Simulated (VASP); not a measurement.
NiSb2:

```xyz
6
Lattice="5.5841 0.0000 0.0000 0.0000 5.5841 0.0000 0.0000 0.0000 3.6865" Properties=species:S:1:pos:R:3 pbc="T T T"
Ni    0.0000    0.0000    0.0000
Ni    2.7920    2.7920    1.8432
Sb    1.6920    1.6920    0.0000
Sb    1.1001    4.4840    1.8432
Sb    3.8921    3.8921    0.0000
Sb    4.4840    1.1001    1.8432
```

Program: VASP 6.6.1. Alike in all runs: task single point; potentials or basis VASP PAW PBE potentials, release 64 (Ni, Sb); no spin polarisation; cell as given; k mesh 3 × 3 × 5; smearing methfessel-paxton 0.0315 eV.

**Question.** Order these runs on this cell by their pressure, lowest first.
A. level PBEsol; cutoff (eV) 600
B. level r2SCAN; cutoff (eV) 660
C. level RPBE+D3(BJ); cutoff (eV) 600

**Answer.** C (-4.4 GPa), A (17.1 GPa), B (20.2 GPa).

Caveats: all runs use coarse meshes; the PAW data sets were made with another functional, which shifts forces and pressure a little; the dispersion term is far too large for a dense solid, which distorts pressure and volume (at least some runs).

Timing: 3 timed runs behind this (inputs of 6 atoms) needed 53 s to 3.4 min of wall time each, on one MPI rank of Intel Xeon (Emerald Rapids) or Intel Xeon 8481C. The hosts were shared with other jobs, which can slow a run.
